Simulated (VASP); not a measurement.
GaP, 2 atoms in the cell. The cell holds a slab with vacuum, 2 atoms: a = 3.881 Å, b = 3.881 Å, c = 28.000 Å, α = 90.00°, β = 90.00°, γ = 120.00°. 

| Item | Value |
| --- | --- |
| Program | VASP 6.6.1 |
| Task | single point |
| Functional | LDA |
| Potentials or basis | VASP PAW LDA potentials, release 64 (Ga_d, P) |
| Cutoff | 400 eV |
| k mesh | 9 × 9 × 1 |
| Occupations | gaussian, width 0.02 eV |
| Spin | no spin polarisation |
| Dipole correction | yes |
| Further INCAR settings | ALGO = Normal; EDIFF = 1e-06; NBANDS = 16; NELMDL = -8 |

Potentials or basis: VASP PAW LDA potentials, release 64 (Ga_d, P).

The run is started by

```console
$ cat potpaw_LDA.64/Ga_d/POTCAR potpaw_LDA.64/P/POTCAR > POTCAR
$ mpirun -np 1 vasp_std > vasp.out
```

Hardware: 1 thread of Intel Xeon 8481C, on a shared host.

Q: How long does it take, and how much memory?

A: Wall time 90 s on 1 thread of Intel Xeon 8481C, with other jobs on the host, peak memory 0.31 GiB. Counts: scf iterations 25, k points 12.
